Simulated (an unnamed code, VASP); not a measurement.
**Two plane-wave programs on Sr3Zn**

INCAR

```
SYSTEM = Sr3Zn
PREC     = Accurate       ! precision mode
ENCUT    = 500            ! plane-wave cutoff, eV
EDIFF    = 1E-6           ! SCF threshold, eV
ISMEAR   = 1              ! smearing method
SIGMA    = 0.1            ! smearing width, eV
LREAL    = .FALSE.        ! projectors in reciprocal space
LASPH    = .TRUE.         ! aspherical terms in the spheres
NELM     = 120            ! most SCF steps
ALGO     = Normal         ! electronic algorithm
ISIF     = 2              ! what is computed and relaxed
LWAVE    = .FALSE.        ! write WAVECAR
LCHARG   = .FALSE.        ! write CHGCAR
GGA      = PE             ! functional
NBANDS   = 29             ! bands
GGA_COMPAT= .FALSE.
```

Contents of KPOINTS:

```
Automatic mesh
0
G
  3 3 3
  0 0 0
```

POSCAR

```
Sr3Zn
1.0
    5.4576000000      0.0682400000     -0.0165500000
    0.0682400000      5.3398800000     -0.0054700000
   -0.0165500000     -0.0054700000      5.7722000000
Sr Zn
3 1
Direct
    0.4998700000      0.9877400000      0.4942100000
    0.4626700000      0.5104200000      0.9959500000
    0.0011730463      0.4924806343      0.4983620929
    0.9729700000      0.0209600000      0.9883300000
```

Input for the unnamed code:

```yaml
crystal:
  lattice:
    - [5.4576, 0.06824, -0.01655]
    - [0.06824, 5.33988, -0.00547]
    - [-0.01655, -0.00547, 5.7722]
  atoms:
    - { symbol: Sr, position: [0.49987, 0.98774, 0.49421] }
    - { symbol: Sr, position: [0.46267, 0.51042, 0.99595] }
    - { symbol: Sr, position: [0.0011730463485760542, 0.49248063431488776, 0.4983620929085568] }
    - { symbol: Zn, position: [0.97297, 0.02096, 0.98833] }
basis:
  ecutwfc: 540.0
  xc_grid: 2
kpoints:
  mp_grid:
    grid: [3, 3, 3]
hamiltonian:
  xc: pbe
scf:
  convergence:
    dr2_threshold: 1.0e-09
  occupations:
    method: cold
output:
  forces: true
  stress: true
```

Alike in both runs: task single point; functional PBE; k mesh 3 × 3 × 3; no spin polarisation.

|  | VASP | unnamed code |
| --- | --- | --- |
| version | VASP 6.6.1 | unnamed code |
| potentials or method | VASP PAW PBE potentials, release 64 (Sr_sv, Zn), cutoff 500 eV | plane waves, PAW |
| occupations | methfessel-paxton of order 1, width 0.1 eV | cold |
| valence electrons in the cell | 42 | 42 |

The unnamed code gave:

```
pressure (GPa)                                                : -0.4
traceless stress, the component that is largest in VASP (GPa) : 0.36
rms of the force components (eV/Å)                            : 0.159
```

Task: What did VASP give for the same quantities?

Result: Pressure (GPa): -0.4; traceless stress, the component that is largest in VASP (GPa): 0.42; rms of the force components (eV/Å): 0.159.

Atom by atom the forces differ by 0.001 eV/Å (rms over components). The unnamed code's warnings: stress scf threshold loose.

The k mesh is coarse, so the values compare programs but aren't converged.
